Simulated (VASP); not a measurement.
# Ag (Fm-3m) in VASP: single point with PBE+D4

Aim: the single point of Ag with PBE+D4.

All numbers are computed with VASP 6.6.1; they aren't measurements. Logs are shortened: lines on timing, memory, paths and dates and some standing lists are left out, and cuts for length are marked.

**1. The cell of the first run**

It takes space group Fm-3m (No. 225, cubic). Conventional cell: a = 4.086 Å, b = 4.086 Å, c = 4.086 Å, α = 90.00°, β = 90.00°, γ = 90.00°. Ag (site symmetry m-3m) has 12 Ag at 2.89 Å within 3.8 Å.

**2. Single point, PBE+D4**

Input file INCAR:

```
  PREC = Accurate
  ENCUT = 500
  EDIFF = 1E-6
  ISMEAR = -5
  SIGMA = 0.15
  LREAL = F
  LASPH = T
  NELM = 120
  ALGO = Normal
  ISIF = 2
  LWAVE = F
  LCHARG = F
  GGA = PE
  IVDW = 13
  NBANDS = 12
  GGA_COMPAT = F
```

Input file KPOINTS:

```
Automatic mesh
0
Gamma
  20 20 20
```

Input file POSCAR:

```
Ag
1.0
    0.0000000000      2.0431000000      2.0431000000
    2.0431000000      0.0000000000      2.0431000000
    2.0431000000      2.0431000000      0.0000000000
Ag
1
Direct
    0.0000000000      0.0000000000      0.0000000000
```

Potentials or basis: VASP PAW PBE potentials, release 64 (Ag).

Command:

```
cat potpaw_PBE.64/Ag/POTCAR > POTCAR
mpirun -np 1 vasp_std > vasp.out
```

OUTCAR:

```text
PREC = Accurate
   ENCUT = 500
   EDIFF = 1E-6
   ISMEAR = -5
   LREAL = F
   LASPH = T
   NELM = 120
   ISIF = 2
   GGA = PE
   IVDW = 13

 ion  position               nearest neighbor table
   1  0.000  0.000  0.000-

  LATTYP: Found a face centered cubic cell.
 ALAT       =     4.0862000000

  Lattice vectors:

 A1 = (   0.0000000000,   2.0431000000,   2.0431000000)
 A2 = (   2.0431000000,   0.0000000000,   2.0431000000)
 A3 = (   2.0431000000,   2.0431000000,   0.0000000000)

Analysis of symmetry for initial positions (statically):
=====================================================================
 Subroutine PRICEL returns:
 Original cell was already a primitive cell.

 Routine SETGRP: Setting up the symmetry group for a
 face centered cubic supercell.

 Subroutine GETGRP returns: Found 48 space group operations
 (whereof 48 operations were pure point group operations)
 out of a pool of 48 trial point group operations.

The static configuration has the point symmetry O_h .

Analysis of symmetry for dynamics (positions and initial velocities):
=====================================================================
 Subroutine PRICEL returns:
 Original cell was already a primitive cell.

 Routine SETGRP: Setting up the symmetry group for a
 face centered cubic supercell.

 Subroutine GETGRP returns: Found 48 space group operations
 (whereof 48 operations were pure point group operations)
 out of a pool of 48 trial point group operations.

The dynamic configuration has the point symmetry O_h .

 Subroutine INISYM returns: Found 48 space group operations
 (whereof 48 operations are pure point group operations),
 and found     1 'primitive' translations

----------------------------------------------------------------------------------------

                                     Primitive cell

  volume of cell :      17.0569

  direct lattice vectors                    reciprocal lattice vectors
     0.000000000  2.043100000  2.043100000    -0.244726151  0.244726151  0.244726151
     2.043100000  0.000000000  2.043100000     0.244726151 -0.244726151  0.244726151
     2.043100000  2.043100000  0.000000000     0.244726151  0.244726151 -0.244726151

  length of vectors
     2.889379729  2.889379729  2.889379729     0.423878128  0.423878128  0.423878128

  position of ions in fractional coordinates (direct lattice)
     0.000000000  0.000000000  0.000000000

  ion indices of the primitive-cell ions
   primitive index   ion index
                 1           1

----------------------------------------------------------------------------------------

 KPOINTS: Automatic mesh

Automatic generation of k-mesh.
 Grid dimensions read from file:
 generate k-points for:   20   20   20

 Generating k-lattice:

  Cartesian coordinates                     Fractional coordinates (reciprocal lattice)
    -0.012236308  0.012236308  0.012236308     0.050000000  0.000000000  0.000000000
     0.012236308 -0.012236308  0.012236308     0.000000000  0.050000000  0.000000000
     0.012236308  0.012236308 -0.012236308     0.000000000  0.000000000  0.050000000

  Length of vectors
     0.021193906  0.021193906  0.021193906

  Shift w.r.t. Gamma in fractional coordinates (k-lattice)
     0.000000000  0.000000000  0.000000000

 TETIRR: Found   1093 inequivalent tetrahedra from    48000

 Subroutine IBZKPT returns following result:
 ===========================================

 Found    256 irreducible k-points:

 Following reciprocal coordinates:
            Coordinates               Weight
  0.000000  0.000000  0.000000      1.000000
  0.050000  0.000000  0.000000      8.000000
  0.100000  0.000000  0.000000      8.000000
  0.150000  0.000000  0.000000      8.000000
  0.200000  0.000000  0.000000      8.000000
  0.250000  0.000000  0.000000      8.000000
[... 16 lines left out ...]
 -0.400000  0.050000  0.000000     24.000000
 -0.350000  0.050000  0.000000     24.000000
 [... further k-points ...]
   k-points           NKPTS =    256   k-points in BZ     NKDIM =    256   number of bands    NBANDS=     12
   number of dos      NEDOS =    301   number of ions     NIONS =      1
   total plane-waves  NPLWV =  13824
   dimension x,y,z NGX =    24 NGY =   24 NGZ =   24
   dimension x,y,z NGXF=    48 NGYF=   48 NGZF=   48
   ions per type =               1
   NGX,Y,Z   is equivalent  to a cutoff of  13.81, 13.81, 13.81 a.u.
   NGXF,Y,Z  is equivalent  to a cutoff of  27.62, 27.62, 27.62 a.u.
 SYSTEM =  unknown system
   PREC   = accura    normal or accurate (medium, high low for compatibility)
   ISTART =      0    job   : 0-new  1-cont  2-samecut
   ICHARG =      2    charge: 1-file 2-atom 10-const
   ISPIN  =      1    spin polarized calculation?
   LNONCOLLINEAR =      F non collinear calculations
   LSORBIT =      F    spin-orbit coupling
   LASPH  =      T    aspherical Exc in radial PAW
   ENCUT  =  500.0 eV  36.75 Ry    6.06 a.u.   5.27  5.27  5.27*2*pi/ulx,y,z
   NELM   =    120;   NELMIN=  2; NELMDL= -5     # of ELM steps
   EDIFF  = 0.1E-05   stopping-criterion for ELM
   LREAL  =      F    real-space projection
   EDIFFG = 0.1E-04   stopping-criterion for IOM
   NSW    =      0    number of steps for IOM
   IBRION =     -1    ionic relax: 0-MD 1-quasi-New 2-CG
   NFREE  =      0    steps in history (QN), initial steepest desc. (CG)
   ISIF   =      2    stress and relaxation
   ISYM   =      2    0-nonsym 1-usesym 2-fastsym
   POTIM  = 0.5000    time-step for ionic-motion
   TEBEG  =    0.0;   TEEND  =   0.0 temperature during run
   PSTRESS=    0.0 pullay stress
   NELECT =      11.0000    total number of electrons
   NUPDOWN=      -1.0000    fix difference up-down
   EMIN   =  10.00;   EMAX   =-10.00  energy-range for DOS
   EFERMI =   0.00;   METHOD = LEGACY
   ISMEAR =    -5;   SIGMA  =   0.15  broadening in eV -4-tet -1-fermi 0-gaus
   EFERMI_NEDOS =   21; number of points for ismear=-14 and -15
   IALGO  =     38    algorithm
   IMIX   =      4    mixing-type and parameters
     AMIX     =   0.40;   BMIX     =  1.00
     AMIX_MAG =   1.60;   BMIX_MAG =  1.00
  volume/ion in A,a.u.               =      17.06       115.11
  Fermi-wavevector in a.u.,A,eV,Ry     =   1.414402  2.672832 27.218893  2.000532
  Thomas-Fermi vector in A             =   2.535948
   LORBIT       =      0    0 simple, 1 ext, 2 COOP (PROOUT), +10 PAW based schemes
   GGA     = PE    functional components
   LHFCALC =     F    Hartree Fock is set to
   AEXX    =    0.0000 exact exchange contribution
   IVDW    =    13    specifies the selected vdW correction
   LEPSILON=     F    determine dielectric tensor
   LRPA    =     F    only Hartree local field effects (RPA)
 non-spin polarized calculation
 Fermi weights with tetrahedron method with Bloechl corrections
  energy-cutoff  :      500.00
  volume of cell :       17.06
 maximum number of plane-waves:       445
 NGX is ok and might be reduce to    24

 number of electron      10.9999999 magnetization

 Free energy of the ion-electron system (eV)
  ---------------------------------------------------
  ext. energy  EPLUGINS =         0.00000000
  ---------------------------------------------------
  free energy    TOTEN  =        -2.70770447 eV

  energy without entropy =       -2.70770447  energy(sigma->0) =       -2.70770447

 E-fermi :   8.4772     XC(G=0): -12.2078

 val. band max:        8.3787410659   @ k =   0.5000   0.3500   0.1500
 cond. band min:       8.4801377295   @ k =   0.5000   0.3000   0.1000
 fundamental gap:      0.1013966636
 Fermi energy:         8.4772194080

 k-point     1 :       0.0000    0.0000    0.0000
  band No.  band energies     occupation
      1       0.6598      2.00000
      2       3.6188      2.00000
      3       3.6188      2.00000
      4       3.6188      2.00000
      5       4.6519      2.00000
      6       4.6519      2.00000
      7      24.4489      0.00000
      8      28.0250      0.00000
      9      28.0250      0.00000
     10      28.0251      0.00000
     11      32.8303      0.00000
     12      33.9691      0.00000

 k-point     2 :       0.0500    0.0000    0.0000
  band No.  band energies     occupation
      1       0.7383      2.00000
      2       3.6003      2.00000
      3       3.6407      2.00000
      4       3.6407      2.00000
      5       4.6433      2.00000
      6       4.6433      2.00000
      7      24.4689      0.00000
      8      27.3224      0.00000
      9      28.0581      0.00000
     10      28.0581      0.00000
     11      32.9873      0.00000
     12      33.8757      0.00000

 k-point     3 :       0.1000    0.0000    0.0000
  band No.  band energies     occupation
      1       0.9669      2.00000
      2       3.5547      2.00000
      3       3.6997      2.00000
      4       3.6997      2.00000
      5       4.6244      2.00000
      6       4.6244      2.00000
      7      24.3497      0.00000
      8      26.0130      0.00000
      9      28.1423      0.00000
     10      28.1423      0.00000
     11      32.2913      0.00000
     12      33.5570      0.00000
[... 286 lines left out ...]
 k-point    23 :      -0.4000    0.0500    0.0000
  band No.  band energies     occupation
      1       2.1177      2.00000
      2       3.6153      2.00000
      3       3.6623      2.00000
      4       5.2021      2.00000
      5       5.2735      2.00000
      6       7.0945      2.00000
      7      13.5945      0.00000
      8      23.7722      0.00000
      9      25.7382      0.00000
     10      26.8331      0.00000
     11      31.2977      0.00000
     12      31.6014      0.00000

 k-point    24 :      -0.3500    0.0500    0.0000
  band No.  band energies     occupation
      1       2.1706      2.00000
      2       3.6726      2.00000
      3       3.7133      2.00000
      4       4.9729      2.00000
      5       5.0955      2.00000
      6       6.1158      2.00000
      7      15.2400      0.00000
      8      24.0056      0.00000
      9      25.9920      0.00000
     10      27.5863      0.00000
     11      31.1310      0.00000
     12      31.4106      0.00000

 [... further k-points ...]

------------------------ aborting loop because EDIFF is reached ----------------------------------------

  DFT-D4 for vdW energy calculation

  Edisp (eV):   -0.56766

  FORCE on cell =-STRESS in cart. coord.  units (eV):
  Direction    XX          YY          ZZ          XY          YZ          ZX
  --------------------------------------------------------------------------------------
  -------------------------------------------------------------------------------------
  Total      -0.04998    -0.04998    -0.04998    -0.00000    -0.00000    -0.00000
  in kB      -4.69436    -4.69436    -4.69436    -0.00000    -0.00000    -0.00000
  external pressure =       -4.69 kB  Pullay stress =        0.00 kB

 VOLUME and BASIS-vectors are now :
 -----------------------------------------------------------------------------
  energy-cutoff  :      500.00
  volume of cell :       17.06
      direct lattice vectors                 reciprocal lattice vectors
     0.000000000  2.043100000  2.043100000    -0.244726151  0.244726151  0.244726151
     2.043100000  0.000000000  2.043100000     0.244726151 -0.244726151  0.244726151
     2.043100000  2.043100000  0.000000000     0.244726151  0.244726151 -0.244726151

 POSITION                                       TOTAL-FORCE (eV/Angst)
 -----------------------------------------------------------------------------------
      0.00000      0.00000      0.00000         0.000000      0.000000      0.000000
 -----------------------------------------------------------------------------------
    total drift:                               -0.000000      0.000000      0.000000

  FREE ENERGIE OF THE ION-ELECTRON SYSTEM (eV)
  ---------------------------------------------------
  free  energy   TOTEN  =        -3.2753685235 eV

  energy  without entropy=       -3.2753685235  energy(sigma->0) =       -3.27536852
```

Run time: 28 s. Hardware: 1 thread of Intel Xeon 8481C, shared host; peak memory 0.18 GiB.

Results:

* Free energy: -3.2754 eV
* Pressure: -0.5 GPa
* Band gap on the k mesh: zero (an odd number of electrons rules out a gap without spin polarisation)
* Dispersion energy per atom: -0.568 eV

Caveat: tetrahedron occupations give inexact forces and stress in metals.

The gap in the log of VASP goes by the Fermi energy; the results here count the filled bands.